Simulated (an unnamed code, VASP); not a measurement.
**TiPd2: VASP beside the unnamed code**

```xyz
3
Lattice="-1.5462 1.7075 4.3256 1.5462 -1.7075 4.3256 1.5462 1.7075 -4.3256" Properties=species:S:1:pos:R:3 pbc="T T T"
Ti    0.0000    0.0000    0.0000
Pd    0.0000    0.0000    5.6895
Pd    0.0000    0.0000    2.9617
```

Alike in both runs: task single point; functional PBEsol; k mesh 8 × 8 × 8; occupations gaussian, width 0.1 eV; no spin polarisation.

|  | VASP | unnamed code |
| --- | --- | --- |
| version | VASP 6.6.1 | unnamed code |
| potentials or method | VASP PAW PBE potentials, release 64 (Ti_sv, Pd) | scalar-relativistic, plane waves, PAW |
| plane-wave cutoff (eV) | 500 | 420 |
| valence electrons in the cell | 32 | 48 |

VASP gave:

* gap on the k mesh at the Fermi level (eV): none
* pressure (GPa): -4.3
* traceless stress, the component that is largest in VASP (GPa): 0.50
* rms of the force components (eV/Å): 0.006

Question: Estimate the unnamed code's values.

Answer: gap on the k mesh at the Fermi level (eV): none; pressure (GPa): -4.2; traceless stress, the component that is largest in VASP (GPa): 0.49; rms of the force components (eV/Å): 0.008.

VASP's potentials were made for PBE, not for PBEsol. Atom by atom the forces differ by 0.002 eV/Å (rms over components). A gap of «none» marks a metal or a gap that the smearing closes. VASP's potentials hold 32 valence electrons a cell and the unnamed code's 48, so a difference there can come from the potentials and not from the codes.
